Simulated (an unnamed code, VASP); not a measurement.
MoS2: VASP beside the unnamed code

Contents of INCAR:

```
SYSTEM = MoS2
  PREC = Accurate
  ENCUT = 520
  EDIFF = 1E-6
  ISMEAR = 0
  SIGMA = 0.05
  LREAL = .FALSE.
  LASPH = .TRUE.
  NELM = 80
  ALGO = Normal
  ISIF = 2
  LWAVE = .FALSE.
  LCHARG = .FALSE.
  GGA = PE
  IVDW = 12
  NBANDS = 35
```

The input KPOINTS:

```
Automatic mesh
0
G
  12 12 4
  0 0 0
```

The input POSCAR:

```
MoS2
1.0
    3.2438000000      0.0000000000      0.0000000000
   -1.6219000000      2.8092132048      0.0000000000
    0.0000000000      0.0000000000     12.0957854159
Mo S
2 4
Direct
    0.6666666667      0.3333333333      0.2501439769
    0.3333333333      0.6666666667      0.7498560231
    0.3333333333      0.6666666667      0.3795985159
    0.6666666667      0.3333333333      0.8793132861
    0.3333333333      0.6666666667      0.1206867139
    0.6666666667      0.3333333333      0.6204014841
```

Input for the unnamed code:

```yaml
crystal:
  lattice:
    - [3.2438, 0.0, 0.0]
    - [-1.6219, 2.8092132048, 0.0]
    - [0.0, 0.0, 12.0957854159]
  atoms:
    - { symbol: Mo, position: [0.6666666667, 0.3333333333, 0.2501439769] }
    - { symbol: Mo, position: [0.3333333333, 0.6666666667, 0.7498560231] }
    - { symbol: S, position: [0.3333333333, 0.6666666667, 0.3795985159] }
    - { symbol: S, position: [0.6666666667, 0.3333333333, 0.8793132861] }
    - { symbol: S, position: [0.3333333333, 0.6666666667, 0.1206867139] }
    - { symbol: S, position: [0.6666666667, 0.3333333333, 0.6204014841] }
basis:
  ecutwfc: 420
kpoints:
  mp_grid: { grid: [12, 12, 4] }
hamiltonian:
  xc: pbe
  pseudopotentials: { kind: paw, paw: { folder: soft_1 } }
  dispersion: d3bj
scf:
  occupations: { method: gaussian, width: 0.05 }
output:
  forces: true
  stress: true
  eigenvalues: true
```

Alike in both runs: task single point; functional PBE; dispersion D3(BJ); k mesh 12 × 12 × 4; occupations gaussian, width 0.05 eV; no spin polarisation.

```csv
,VASP,unnamed code
version,VASP 6.6.1,unnamed code
potentials or method,"VASP PAW PBE potentials, release 64 (Mo_sv, S)","scalar-relativistic, plane waves, PAW"
plane-wave cutoff (eV),520,420
valence electrons in the cell,52,52
```

The unnamed code gave:

- gap on the k mesh at the Fermi level (eV): 0.70
- least direct gap on the mesh (eV): 1.44
- pressure (GPa): -7.7
- traceless stress, the component that is largest in VASP (GPa): 2.72
- rms of the force components (eV/Å): 0.255

Problem. What did VASP give for the same quantities?

Solution. gap on the k mesh at the Fermi level (eV): 0.71; least direct gap on the mesh (eV): 1.44; pressure (GPa): -7.9; traceless stress, the component that is largest in VASP (GPa): 2.70; rms of the force components (eV/Å): 0.260.

Atom by atom the forces differ by 0.005 eV/Å (rms over components).

Run times:

|  | VASP | unnamed code |
| --- | --- | --- |
| wall time | not given | 4 s |
| run on | 1 core | 4 threads |
| processor | Intel Xeon Platinum 8488C (Sapphire Rapids) | Arm Neoverse V1 |
| launch command | `mpirun -np 1 vasp_std > vasp.out` | `dft run input.yaml --threads 4 --pin off --max-ram 8192MiB --backend cpu --events-out ev --progress --plain --runs-dir out` |

Each run was timed once on a shared host, so it is rough. A time includes anything else that the run computed. The unnamed code was a development build. These times show the scale of the cost.
